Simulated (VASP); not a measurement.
# Li8Nb8CuO24 (a cell with a defect) in VASP: a series of runs

Runs on Li8Nb8CuO24 (a cell with a defect). Level: PBE. Tasks: single point.

Program: VASP 6.6.1. These are calculated values, not measurements. Logs are shortened: lines on timing, memory, paths and dates and some standing lists are left out, and cuts for length are marked.

## 1. The cell of the first run

The cell holds a defect, 41 atoms: a = 5.550 Å, b = 11.101 Å, c = 11.101 Å, α = 55.75°, β = 55.75°, γ = 55.75°.

## 2. Single point, PBE

INCAR

```
ALGO = Normal
EDIFF = 1E-6
ENCUT = 650
GGA = PE
GGA_COMPAT = F
ISIF = 2
ISMEAR = -1
ISYM = -1
LASPH = T
LCHARG = F
LREAL = Auto
LWAVE = F
NBANDS = 168
NELECT = 282.0
NELM = 120
PREC = Accurate
SIGMA = 0.01
```

KPOINTS

```
explicit points
1
Reciprocal
  0.25000000   0.25000000   0.25000000 1
```

POSCAR

```
Li8Nb8CuO24
1.0
    2.5949501400      1.4981951600      4.6722232500
   -5.1899002700      2.9963903200      9.3444465000
    0.0000000000     -5.9927806400      9.3444465000
Li Nb O Cu
8 8 24 1
Direct
    0.6852524024      0.3511622578      0.3241280625
    0.2160124163      0.1113875858      0.1131421779
    0.7253707714      0.3644127941      0.8571774132
    0.2258329127      0.1111609339      0.6111259735
    0.7203487270      0.8603359595      0.3607183605
    0.2242318739      0.6104839410      0.1095402648
    0.7213085516      0.8603801018      0.8582427131
    0.2306209900      0.6160462338      0.6144353905
    1.0151947915      0.5120961232      0.5008810940
    0.4963341169      0.2450520510      0.2470645483
    0.9974405046      0.5042982108      0.9973360231
    0.4976404858      0.2496891486      0.7604703781
    0.9923124164      0.9998409269      0.5014587887
    0.5076699870      0.7587986278      0.2445764581
    1.0082346799      0.9996581275      0.9979331421
    0.4929809273      0.7517754601      0.7525982563
    0.2799322591      0.3272928900      0.4404682027
    0.6423869997      0.4448810864      0.1306586780
    0.8769072390      0.1396903724      0.3210004689
    0.3857137550      0.0692340210      0.3879469460
    0.7742952493      0.1948729574      0.0679730011
    0.1219572845      0.3892609753      0.2023383434
    0.2828147622      0.3197046530      0.9469109340
    0.6579926548      0.4476801420      0.6421120925
    0.8986243983      0.1381397284      0.8196605257
    0.3884022119      0.0706257346      0.8925478374
    0.7802527145      0.1873036283      0.5782469783
    0.1539211403      0.3927978698      0.6957827565
    0.2755997705      0.8227735790      0.4440842991
    0.6443148799      0.9454121437      0.1388021040
    0.9015487761      0.6482285147      0.3205328787
    0.4179805932      0.5669884609      0.3904128245
    0.7817617055      0.6932886326      0.0716933672
    0.1477313953      0.8897336652      0.1936053582
    0.2823300934      0.8196844749      0.9442394926
    0.6351168102      0.9463562286      0.6416075992
    0.8931088534      0.6413216219      0.8194023716
    0.3908556469      0.5703621048      0.8899511117
    0.7856839458      0.6988879999      0.5706109020
    0.1423218424      0.8861646886      0.6941906679
    0.8232559750      0.3947580265      0.4390007209
```

Potentials or basis: VASP PAW PBE potentials, release 64 (Li_sv, Nb_sv, O, Cu).

Started as:

```console
$ cat potpaw_PBE.64/Li_sv/POTCAR potpaw_PBE.64/Nb_sv/POTCAR potpaw_PBE.64/O/POTCAR potpaw_PBE.64/Cu/POTCAR > POTCAR
$ mpirun -np 1 vasp_std > vasp.out
```

OUTCAR:

```text
EDIFF = 1E-6
   ENCUT = 650
   GGA = PE
   ISIF = 2
   ISMEAR = -1
   ISYM = -1
   LASPH = T
   LREAL = Auto
   NELECT = 282.0
   NELM = 120
   PREC = Accurate

 ion  position               nearest neighbor table
   1  0.685  0.351  0.324-  18 1.88  17 1.95  19 1.97  41 2.16  22 2.17  10 2.60
   2  0.216  0.111  0.113-  19 2.06  23 2.07  30 2.09  34 2.28
   3  0.725  0.364  0.857-  38 2.05  21 2.07  28 2.09  24 2.20
   4  0.226  0.111  0.611-  36 2.03  25 2.05  17 2.12
   5  0.720  0.860  0.361-  20 2.06  39 2.07  34 2.10  31 2.18
   6  0.224  0.610  0.110-  18 2.04  35 2.06  31 2.10  38 2.28
   7  0.721  0.860  0.858-  40 2.06  26 2.09  33 2.10  37 2.26  36 2.26  35 2.28
   8  0.231  0.616  0.614-  37 2.02  29 2.03  24 2.10
   9  0.015  0.512  0.501-  31 1.91  24 1.93  17 1.97  39 2.06  32 2.12  28 2.13  41 2.59
  10  0.496  0.245  0.247-  20 1.86  21 1.86  22 1.91  19 2.14  18 2.21  17 2.23   1 2.60
  11  0.997  0.504  0.997-  37 1.86  18 1.89  23 1.91  33 2.13  38 2.15  22 2.19
  12  0.498  0.250  0.760-  28 1.88  26 1.88  27 1.95  23 2.07  25 2.13  24 2.23  41 2.85
  13  0.992  1.000  0.501-  36 1.88  29 1.88  19 1.91  27 2.13  40 2.16  20 2.16
  14  0.508  0.759  0.245-  34 1.87  33 1.89  32 1.95  30 2.07  29 2.14  31 2.21
  15  0.008  1.000  0.998-  25 1.88  35 1.89  30 1.91  26 2.12  21 2.14  34 2.16
  16  0.493  0.752  0.753-  40 1.87  38 1.89  39 1.91  35 2.12  36 2.15  37 2.18
  17  0.280  0.327  0.440-   1 1.95   9 1.97   4 2.12  41 2.21  10 2.23
  18  0.642  0.445  0.131-   1 1.88  11 1.89   6 2.04  10 2.21
  19  0.877  0.140  0.321-  13 1.91   1 1.97   2 2.06  10 2.14
  20  0.386  0.069  0.388-  10 1.86   5 2.06  13 2.16
  21  0.774  0.195  0.068-  10 1.86   3 2.07  15 2.14
  22  0.122  0.389  0.202-  10 1.91   1 2.17  11 2.19  41 2.19
  23  0.283  0.320  0.947-  11 1.91   2 2.07  12 2.07
  24  0.658  0.448  0.642-   9 1.93   8 2.10   3 2.20  41 2.20  12 2.23
  25  0.899  0.138  0.820-  15 1.88   4 2.05  12 2.13
  26  0.388  0.071  0.893-  12 1.88   7 2.09  15 2.12
  27  0.780  0.187  0.578-  12 1.95  41 1.99  13 2.13
  28  0.154  0.393  0.696-  12 1.88   3 2.09   9 2.13
  29  0.276  0.823  0.444-  13 1.88   8 2.03  14 2.14
  30  0.644  0.945  0.139-  15 1.91  14 2.07   2 2.09
  31  0.902  0.648  0.321-   9 1.91   6 2.10   5 2.18  14 2.21
  32  0.418  0.567  0.390-  14 1.95  41 2.09   9 2.12
  33  0.782  0.693  0.072-  14 1.89   7 2.10  11 2.13
  34  0.148  0.890  0.194-  14 1.87   5 2.10  15 2.16   2 2.28
  35  0.282  0.820  0.944-  15 1.89   6 2.06  16 2.12   7 2.28
  36  0.635  0.946  0.642-  13 1.88   4 2.03  16 2.15   7 2.26
  37  0.893  0.641  0.819-  11 1.86   8 2.02  16 2.18   7 2.26
  38  0.391  0.570  0.890-  16 1.89   3 2.05  11 2.15   6 2.28
  39  0.786  0.699  0.571-  16 1.91   9 2.06   5 2.07
  40  0.142  0.886  0.694-  16 1.87   7 2.06  13 2.16
  41  0.823  0.395  0.439-  27 1.99  32 2.09   1 2.16  22 2.19  24 2.20  17 2.21   9 2.59  12 2.85

IMPORTANT INFORMATION: All symmetrisations will be switched off!
NOSYMM: (Re-)initialisation of all symmetry stuff for point group C_1.

----------------------------------------------------------------------------------------

                                     Primitive cell

  volume of cell :     435.9455

  direct lattice vectors                    reciprocal lattice vectors
     2.594950140  1.498195160  4.672223250     0.192681930  0.111244964  0.071343623
    -5.189900270  2.996390320  9.344446500    -0.096340965  0.055622482  0.035671811
     0.000000000 -5.992780640  9.344446500     0.000000000 -0.111244964  0.035671811

  length of vectors
     5.550497731 11.100995458 11.100995459     0.233648626  0.116824313  0.116824313

  position of ions in fractional coordinates (direct lattice)
     0.685252402  0.351162258  0.324128063
     0.216012416  0.111387586  0.113142178
     0.725370771  0.364412794  0.857177413
     0.225832913  0.111160934  0.611125974
     0.720348727  0.860335959  0.360718361
     0.224231874  0.610483941  0.109540265
[... 33 lines left out ...]
     0.142321842  0.886164689  0.694190668
     0.823255975  0.394758026  0.439000721

  ion indices of the primitive-cell ions
   primitive index   ion index
                 1           1
                 2           2
                 3           3
                 4           4
                 5           5
                 6           6
[... 33 lines left out ...]
                40          40
                41          41

----------------------------------------------------------------------------------------

 KPOINTS: explicit points

Read explicit list of k-points.

 Found      1 k-points:

 Following reciprocal coordinates:
            Coordinates               Weight
  0.250000  0.250000  0.250000      1.000000
   k-points           NKPTS =      1   k-points in BZ     NKDIM =      1   number of bands    NBANDS=    168
   number of dos      NEDOS =    301   number of ions     NIONS =     41
   total plane-waves  NPLWV = 442368
   dimension x,y,z NGX =    48 NGY =   96 NGZ =   96
   dimension x,y,z NGXF=    96 NGYF=  192 NGZF=  192
   ions per type =               8   8  24   1
   NGX,Y,Z   is equivalent  to a cutoff of  14.38, 14.38, 14.38 a.u.
   NGXF,Y,Z  is equivalent  to a cutoff of  28.75, 28.75, 28.75 a.u.
 SYSTEM =  unknown system
   PREC   = accura    normal or accurate (medium, high low for compatibility)
   ISTART =      0    job   : 0-new  1-cont  2-samecut
   ICHARG =      2    charge: 1-file 2-atom 10-const
   ISPIN  =      1    spin polarized calculation?
   LNONCOLLINEAR =      F non collinear calculations
   LSORBIT =      F    spin-orbit coupling
   LASPH  =      T    aspherical Exc in radial PAW
   ENCUT  =  650.0 eV  47.77 Ry    6.91 a.u.  11.54 23.08 23.08*2*pi/ulx,y,z
   NELM   =    120;   NELMIN=  2; NELMDL= -5     # of ELM steps
   EDIFF  = 0.1E-05   stopping-criterion for ELM
   LREAL  =      T    real-space projection
   EDIFFG = 0.1E-04   stopping-criterion for IOM
   NSW    =      0    number of steps for IOM
   IBRION =     -1    ionic relax: 0-MD 1-quasi-New 2-CG
   NFREE  =      0    steps in history (QN), initial steepest desc. (CG)
   ISIF   =      2    stress and relaxation
   ISYM   =     -1    0-nonsym 1-usesym 2-fastsym
   POTIM  = 0.5000    time-step for ionic-motion
   TEBEG  =    0.0;   TEEND  =   0.0 temperature during run
   PSTRESS=    0.0 pullay stress
   NELECT =     282.0000    total number of electrons
   NUPDOWN=      -1.0000    fix difference up-down
   EMIN   =  10.00;   EMAX   =-10.00  energy-range for DOS
   EFERMI =   0.00;   METHOD = LEGACY
   ISMEAR =    -1;   SIGMA  =   0.01  broadening in eV -4-tet -1-fermi 0-gaus
   EFERMI_NEDOS =   21; number of points for ismear=-14 and -15
   IALGO  =     38    algorithm
   IMIX   =      4    mixing-type and parameters
     AMIX     =   0.40;   BMIX     =  1.00
     AMIX_MAG =   1.60;   BMIX_MAG =  1.00
  volume/ion in A,a.u.               =      10.63        71.75
  Fermi-wavevector in a.u.,A,eV,Ry     =   1.415839  2.675547 27.274229  2.004599
  Thomas-Fermi vector in A             =   2.537236
   LORBIT       =      0    0 simple, 1 ext, 2 COOP (PROOUT), +10 PAW based schemes
   GGA     = PE    functional components
   LHFCALC =     F    Hartree Fock is set to
   AEXX    =    0.0000 exact exchange contribution
   IVDW    =     0    specifies the selected vdW correction
   LEPSILON=     F    determine dielectric tensor
   LRPA    =     F    only Hartree local field effects (RPA)
 non-spin polarized calculation
  energy-cutoff  :      650.00
  volume of cell :      435.95
 maximum number of plane-waves:     16398
 NGX is ok and might be reduce to    48
   NGX = 23   NGY = 47   NGZ = 47

 number of electron     282.0000001 magnetization

 Free energy of the ion-electron system (eV)
  ---------------------------------------------------
  ext. energy  EPLUGINS =         0.00000000
  ---------------------------------------------------
  free energy    TOTEN  =      -327.66363189 eV

  energy without entropy =     -327.66363189  energy(sigma->0) =     -327.66363189

 E-fermi :   5.8513     XC(G=0): -10.8341

 val. band max:        5.5637407840   @ k =   0.2500   0.2500   0.2500
 cond. band min:       7.1661622983   @ k =   0.2500   0.2500   0.2500
 fundamental gap:      1.6024215142
 Fermi energy:         5.8513240586

 k-point     1 :       0.2500    0.2500    0.2500
  band No.  band energies     occupation
      1     -50.6621      2.00000
      2     -50.6497      2.00000
      3     -50.6308      2.00000
      4     -50.6080      2.00000
      5     -50.6009      2.00000
      6     -50.5826      2.00000
[... 145 lines left out ...]
    152       8.0917      0.00000
    153       8.1207      0.00000
 [bands above 153 left out]

------------------------ aborting loop because EDIFF is reached ----------------------------------------

  FORCE on cell =-STRESS in cart. coord.  units (eV):
  Direction    XX          YY          ZZ          XY          YZ          ZX
  --------------------------------------------------------------------------------------
  -------------------------------------------------------------------------------------
  Total       -8.8595443     -7.2814162     -2.3036178     -0.8781436     -0.3606313     -0.5174608
  in kB      -32.5604002    -26.7604986     -8.4662048     -3.2273339     -1.3253841     -1.9017604
  external PRESSURE =     -22.5957012 kB  Pullay stress =       0.0000000 kB

 VOLUME and BASIS-vectors are now :
 -----------------------------------------------------------------------------
  energy-cutoff  :      650.00
  volume of cell :      435.95
      direct lattice vectors                 reciprocal lattice vectors
     2.594950140  1.498195160  4.672223250     0.192681930  0.111244964  0.071343623
    -5.189900270  2.996390320  9.344446500    -0.096340965  0.055622482  0.035671811
     0.000000000 -5.992780640  9.344446500     0.000000000 -0.111244964  0.035671811

 POSITION                                       TOTAL-FORCE (eV/Angst)
 -----------------------------------------------------------------------------------
     -0.04430      0.13643      9.51187         0.003012     -0.009363      0.023389
     -0.01755     -0.02065      3.10736         0.001306     -0.002127     -0.001634
     -0.00897     -2.95821     14.80418         0.003722      0.001202     -0.005992
      0.00911     -2.99092      7.80451        -0.004198      0.000531     -0.003792
     -2.59579      1.49542     14.77571         0.001997      0.001268      0.003535
     -2.58648      1.50874      7.77589        -0.004532     -0.002845      0.004342
[... 33 lines left out ...]
     -4.22979     -1.29161     15.43251         0.001145      0.006844     -0.011327
      0.08755     -0.21459     11.63745        -0.007543      0.026477      0.002959
 -----------------------------------------------------------------------------------
    total drift:                               -0.001243      0.002654      0.017375

  FREE ENERGIE OF THE ION-ELECTRON SYSTEM (eV)
  ---------------------------------------------------
  free  energy   TOTEN  =      -327.6636318943 eV

  energy  without entropy=     -327.6636318943  energy(sigma->0) =     -327.66363189
```

Run time: 3.8 min. Hardware: 1 thread of Intel Xeon 6975P-C (Granite Rapids), shared host; peak memory 0.9 GiB.

Results:

```
Free energy   : -327.6636 eV
Largest force : 0.048 eV/Å
```

Forces in eV/Å, atoms in the order of the input:
```
Li   0.003 -0.009  0.023
Li   0.001 -0.002 -0.002
Li   0.004  0.001 -0.006
Li  -0.004  0.001 -0.004
Li   0.002  0.001  0.004
Li  -0.005 -0.003  0.004
Li  -0.001  0.002  0.000
Li   0.001  0.002 -0.002
Nb   0.006 -0.004  0.035
Nb  -0.010  0.013  0.022
Nb   0.005 -0.005  0.026
Nb   0.011  0.002  0.025
Nb  -0.005  0.001  0.033
Nb   0.002  0.000  0.022
Nb  -0.002 -0.006  0.028
Nb   0.007  0.003  0.032
O   -0.005  0.007  0.003
O    0.009  0.013 -0.013
O   -0.001 -0.011 -0.006
O   -0.008 -0.007 -0.018
O    0.008 -0.009 -0.011
O    0.008  0.011 -0.010
O   -0.009  0.009 -0.013
O    0.009  0.000  0.000
O   -0.007 -0.010 -0.016
O   -0.012  0.000 -0.006
O    0.021 -0.036 -0.023
O   -0.002  0.008 -0.012
O   -0.005  0.007 -0.004
O    0.013  0.002 -0.008
O    0.002 -0.012 -0.006
O   -0.032  0.004 -0.018
O    0.005 -0.012 -0.009
O    0.003  0.006 -0.011
O   -0.004  0.012 -0.012
O    0.012 -0.003 -0.008
O   -0.009  0.000 -0.014
O   -0.008  0.007 -0.006
O    0.005 -0.014 -0.010
O    0.001  0.007 -0.011
Cu  -0.008  0.026  0.003
```

Caveat: the cell carries a net charge on a neutralising background, which shifts energy and pressure; the cell is charged against a uniform background, so pressure and absolute levels hang on convention.

## 3. Single point, PBE

INCAR

```
PREC     = Accurate       # precision mode
ENCUT    = 650            # plane-wave cutoff, eV
EDIFF    = 1E-6           # SCF threshold, eV
ISMEAR   = -1             # smearing method
SIGMA    = 0.01           # smearing width, eV
LREAL    = Auto         
LASPH    = True           # aspherical terms in the spheres
NELM     = 120            # most SCF steps
ALGO     = Normal         # electronic algorithm
ISIF     = 2              # what is computed and relaxed
LWAVE    = False          # write WAVECAR
LCHARG   = True           # write CHGCAR
GGA      = PE             # functional
LELF     = True           # ELF
LVHAR    = True         
NELECT   = 282.0        
NBANDS   = 168            # bands
GGA_COMPAT= False        
ISYM     = -1
```

KPOINTS is that of step 2.

POSCAR

```
Li8Nb8CuO24
1.0
    2.5949501400      1.4981951600      4.6722232500
   -5.1899002700      2.9963903200      9.3444465000
    0.0000000000     -5.9927806400      9.3444465000
Li Nb O Cu
8 8 24 1
Direct
    0.7312124026      0.3646236656      0.3665760084
    0.1869184906      0.0744294686      0.1008965090
    0.7257390547      0.3614034358      0.8610500695
    0.2198757158      0.1113756386      0.6104610973
    0.7248753318      0.8607725834      0.3605696865
    0.2255798880      0.6072540721      0.1143752206
    0.7161335992      0.8638090163      0.8612484557
    0.2217264528      0.6086671763      0.6103335427
    0.9932719330      0.5031305329      0.5018252307
    0.5156778139      0.2513306675      0.2621660803
    0.9975600696      0.5109831455      0.9997282855
    0.4924967155      0.2519152229      0.7500327484
    1.0079598945      0.9950488936      0.5088671603
    0.4980681893      0.7476756417      0.2544147265
    0.9965967436      0.9973778607      0.9952917843
    0.5083934164      0.7484012877      0.7497030166
    0.2857620893      0.3211446828      0.4489860845
    0.6535183343      0.4465604662      0.1427804694
    0.9181831505      0.1412016987      0.3171380701
    0.4023038694      0.0709561066      0.3983949364
    0.7806408107      0.1907761540      0.0774901129
    0.1585955669      0.3923315057      0.1976240548
    0.2802878422      0.3287068702      0.9374453050
    0.6425349735      0.4447658489      0.6362819526
    0.8857489150      0.1385095556      0.8195217373
    0.3774774618      0.0713977082      0.8898616743
    0.7761032883      0.1945265803      0.5730233024
    0.1354675998      0.3921221259      0.6963722749
    0.2818856063      0.8222920690      0.4432039267
    0.6219838207      0.9529668394      0.1393257407
    0.8914445943      0.6403567013      0.3202829679
    0.3936957773      0.5697606279      0.3914230912
    0.7832405187      0.6973211108      0.0697255655
    0.1430299589      0.8811441351      0.1948716939
    0.2745342839      0.8184852811      0.9448132845
    0.6480705114      0.9441362467      0.6397794920
    0.8886323819      0.6430319118      0.8205956675
    0.3986474116      0.5701637157      0.8880853430
    0.7826541513      0.6947544827      0.5696639445
    0.1446853335      0.8893729580      0.6953567376
    1.3237171607      0.1894248991      0.1448843105
```

Potentials or basis: VASP PAW PBE potentials, release 64 (Li_sv, Nb_sv, O, Cu).

Started as:

```console
$ cat potpaw_PBE.64/Li_sv/POTCAR potpaw_PBE.64/Nb_sv/POTCAR potpaw_PBE.64/O/POTCAR potpaw_PBE.64/Cu/POTCAR > POTCAR
$ mpirun -np 1 vasp_std > vasp.out
```

It took 3.9 min on 1 thread of Intel Xeon 6975P-C (Granite Rapids), shared host; peak memory 0.9 GiB.

Results (log left out):

| Property | Result |
| --- | --- |
| Free energy | -327.6636 eV |
| Largest force | 0.046 eV/Å |

Forces in eV/Å, atoms in the order of the input:
```
Li  -0.001  0.004 -0.007
Li  -0.013  0.004  0.011
Li   0.000 -0.003  0.002
Li   0.006  0.003  0.005
Li   0.002 -0.008 -0.005
Li  -0.001  0.005  0.000
Li   0.003 -0.002  0.000
Li  -0.001 -0.004  0.003
Nb   0.007  0.006  0.027
Nb   0.002  0.019  0.037
Nb   0.004  0.004  0.023
Nb  -0.012 -0.006  0.032
Nb  -0.003  0.006  0.023
Nb  -0.001  0.009  0.022
Nb  -0.002 -0.004  0.041
Nb   0.007 -0.002  0.027
O   -0.007  0.011 -0.011
O    0.019 -0.001 -0.010
O   -0.010 -0.035 -0.017
O   -0.012  0.000 -0.018
O    0.001 -0.006  0.002
O   -0.008  0.004  0.004
O   -0.018  0.036 -0.021
O    0.010 -0.002 -0.011
O   -0.006 -0.001 -0.013
O   -0.010  0.010 -0.020
O    0.009 -0.001 -0.011
O    0.007  0.008 -0.008
O   -0.005  0.006 -0.005
O    0.022 -0.002 -0.010
O   -0.003 -0.012 -0.006
O   -0.012 -0.005 -0.012
O    0.001 -0.014 -0.009
O    0.017 -0.004 -0.020
O    0.000  0.008 -0.011
O    0.007 -0.004 -0.013
O   -0.008 -0.010 -0.007
O   -0.013  0.007 -0.007
O    0.001 -0.008 -0.005
O    0.006  0.004 -0.009
Cu   0.014 -0.019  0.006
```

Levels at points of the mesh, in eV from the Fermi level:
```
           k point  band 137  band 138  band 139  band 140  band 141  band 142  band 143  band 144  band 145  band 146
(0.25, 0.25, 0.25)     -1.50     -1.26     -1.09     -0.52     -0.36      1.24      1.35      1.40      1.45      1.53
```

Caveat: the cell carries a net charge on a neutralising background, which shifts energy and pressure; the cell is charged against a uniform background, so pressure and absolute levels hang on convention.

(Part 1 of 2 ends here.)
